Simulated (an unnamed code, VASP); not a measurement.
This is a calculation of GdO for VASP 6.6.1.

INCAR

```
PREC = Accurate
ENCUT = 800
EDIFF = 1E-6
ISMEAR = -1
SIGMA = 0.05
LREAL = F
LASPH = T
NELM = 300
ALGO = All
ISIF = 2
LWAVE = F
LCHARG = F
GGA = PS
NBANDS = 19
GGA_COMPAT = F
LMAXMIX = 6
ISEARCH = 1
KPAR = 4
```

Contents of KPOINTS:

```
Automatic mesh
0
Gamma
  9 9 9
```

Contents of POSCAR:

```
GdO
1.0
    0.0000000000      2.7000000000      2.7000000000
    2.7000000000      0.0000000000      2.7000000000
    2.7000000000      2.7000000000      0.0000000000
Gd O
1 1
Direct
    0.0000000000      0.0000000000      0.0000000000
    0.7500000000      0.7500000000      0.7500000000
```

Potentials or basis: VASP PAW PBE potentials, release 64 (Gd, O).

Run with:

```bash
$ cat potpaw_PBE.64/Gd/POTCAR potpaw_PBE.64/O/POTCAR > POTCAR
$ mpirun -np 4 vasp_std > vasp.out
```

**Question.** Set up the same calculation for the unnamed code. Potentials there: unnamed-code PAW.

**Answer.** As run (the cutoff follows the program's own potentials):

Contents of input.yaml:

```yaml
crystal:
  lattice:
    - [0.0, 2.7, 2.7]
    - [2.7, 0.0, 2.7]
    - [2.7, 2.7, 0.0]
  atoms:
    - { symbol: Gd, position: [0.0, 0.0, 0.0] }
    - { symbol: O, position: [0.75, 0.75, 0.75] }
hamiltonian:
  xc: pbesol
  pseudopotentials: { kind: paw }
kpoints:
  mp_grid: { grid: [9, 9, 9] }
scf:
  occupations: { method: fermi_dirac, width: 0.05 }
output:
  forces: true
  stress: true
  eigenvalues: true
```

Potentials or basis: unnamed-code PAW.

Launch:

```bash
$ dft run input.yaml --threads 2 --pin off --max-ram 5632MiB --backend cpu --events-out ev --progress --plain --runs-dir out
```

Both were run:

|  | VASP | unnamed code | unnamed code less VASP |
| --- | --- | --- | --- |
| gap on the k mesh at the Fermi level (eV) | none | none | - |
| pressure (GPa) | -8.6 | -8.7 | -0.09 |

VASP's potentials were made for PBE, not for PBEsol. A gap of «none» marks a metal or a gap that the smearing closes. With one functional, cell and mesh, what is left measures potentials, basis and numerics.

Neither program's run includes spin-orbit coupling.

Run times:

- unnamed code: 1.7 s of wall time on 2 threads of an Arm Neoverse V2, started by `dft run input.yaml --threads 2 --pin off --max-ram 5632MiB --backend cpu --events-out ev --progress --plain --runs-dir out`.

Each run was timed once on a host shared with other jobs, which can slow it. A run may also have computed things that aren't shown. The unnamed code was a development build.
